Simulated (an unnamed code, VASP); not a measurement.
# Si2C3 in VASP and in the unnamed code

INCAR

```
PREC = Accurate
ENCUT = 1300
EDIFF = 1E-7
ISMEAR = 0
SIGMA = 0.1
LREAL = False
LASPH = True
NELM = 120
ALGO = Normal
ISIF = 3
LWAVE = False
LCHARG = False
GGA = PE
IBRION = 2
NSW = 90
EDIFFG = -0.04
GGA_COMPAT = False
NELMIN = 4
```

The input KPOINTS:

```
regular mesh
0
Gamma
  6 6 4
```

File POSCAR:

```
Si2C3
1.0
    3.8559995700      0.0000000000      0.0000000000
   -1.9279997900      3.3393935900      0.0000000000
    0.0000000000      0.0000000000      6.1513232700
Si C
2 3
Direct
    0.3333333300      0.6666666700      0.1648329900
    0.6666666700      0.3333333300      0.8351670100
    0.3333333300      0.6666666700      0.5802750000
    0.6666666700      0.3333333300      0.4197250000
    0.0000000000      0.0000000000      0.0000000000
```

Input for the unnamed code:

```yaml
crystal:
  lattice:
    - [3.85599957, 0.0, 0.0]
    - [-1.92799979, 3.33939359, 0.0]
    - [0.0, 0.0, 6.15132327]
  atoms:
    - { symbol: Si, position: [0.33333333, 0.66666667, 0.16483299] }
    - { symbol: Si, position: [0.66666667, 0.33333333, 0.83516701] }
    - { symbol: C, position: [0.33333333, 0.66666667, 0.580275] }
    - { symbol: C, position: [0.66666667, 0.33333333, 0.419725] }
    - { symbol: C, position: [0.0, 0.0, 0.0] }
basis:
  ecutwfc: 420
kpoints:
  mp_grid: { grid: [6, 6, 4] }
hamiltonian:
  xc: pbe
scf:
  occupations: { method: gaussian, width: 0.1 }
  lower_state_search: "off"
output:
  forces: true
  stress: true
  eigenvalues: true
relax:
  adjacent_minimum: "off"
  f_tol: 0.04
  max_steps: 70
  cell: { stress_tol: 0.4 }
```

Change from the starting cell: species swapped into the Mg2Sb3 type (P-3m1, No. 164).

Alike in both runs: task relaxation of cell and atoms; functional PBE; k mesh 6 × 6 × 4; occupations gaussian, width 0.1 eV; no spin polarisation.

```csv
,VASP,unnamed code
version,VASP 6.6.1,unnamed code
potentials or method,"VASP PAW PBE potentials, release 64 (Si, C_h)","scalar-relativistic, plane waves, PAW"
plane-wave cutoff (eV),1300,420
valence electrons in the cell,20,20
```

|  | VASP | unnamed code | unnamed code less VASP |
| --- | --- | --- | --- |
| gap on the k mesh at the Fermi level, each at its own relaxed structure (eV) | none | none | - |
| relaxed volume (Å³/atom) | 11.64 | 8.78 | -2.859 |
| relaxed length of the cell vector where the two differ most in proportion (Å) | 9.815 | 6.870 | -2.9451 |

A gap of «none» marks a metal or a gap that the smearing closes. One of these differences is far larger than is usual between the two programs; its cause wasn't traced.

Noted on VASP's run: the volume moved by over 15 %.

Run times:

- unnamed code: 138 s of wall time on 1 thread of an AMD EPYC (Zen 3), started by `dft run input.yaml --threads 1 --pin off --max-ram 2560MiB --backend cpu --events-out ev --progress --plain --runs-dir out`.

Each time is that of a single run on a shared host, so it is rough. The unnamed code's time covers its whole relaxation, of 32 steps. The unnamed code was a development build.
